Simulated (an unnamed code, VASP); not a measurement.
**Two plane-wave programs on CsW**

```
Cs W
1.0
     0.00000    3.15177    3.15177
     3.15177    0.00000    3.15177
     3.15177    3.15177    0.00000
Cs W
1 1
Direct
  0.00000 0.00000 0.00000
  0.75000 0.75000 0.75000
```

Alike in both runs: functional PBE; k mesh 16 × 16 × 16; occupations gaussian, width 0.1 eV; no spin polarisation.

The unnamed code relaxed the structure, and its values are those at the end. VASP's run is a single point on that final structure, the one shown.

|  | VASP | unnamed code |
| --- | --- | --- |
| version | VASP 6.6.1 | unnamed code |
| potentials or method | VASP PAW PBE potentials, release 64 (Cs_sv, W_sv) | scalar-relativistic, plane waves, PAW |
| plane-wave cutoff (eV) | 500 | 420 |
| valence electrons in the cell | 23 | 23 |

The unnamed code gave:

| Property | Result |
| --- | --- |
| gap on the k mesh at the Fermi level (eV) | none |
| pressure (GPa) | 0.0 |

**Question.** Estimate VASP's values.

**Answer.** gap on the k mesh at the Fermi level (eV): none; pressure (GPa): 1.8.

A gap of «none» marks a metal or a gap that the smearing closes. The functional is the same, so the differences come from potentials, cutoffs and numerics.

Spin-orbit coupling is off throughout.

How long it took:

|  | unnamed code | VASP |
| --- | --- | --- |
| wall time | 43 s | not given |
| run on | 1 thread | 1 core |
| processor | Arm Neoverse V2 | Intel Xeon Platinum 8488C (Sapphire Rapids) |
| launch command | `dft run input.yaml --threads 1 --pin off --max-ram 2048MiB --backend cpu --events-out ev --progress --plain --runs-dir out` | `mpirun -np 1 vasp_std > vasp.out` |

Each run was timed once on a shared host, so it is rough. The unnamed code's time covers its whole relaxation, of 3 steps. The unnamed code was a development build. These times show the scale of the cost.
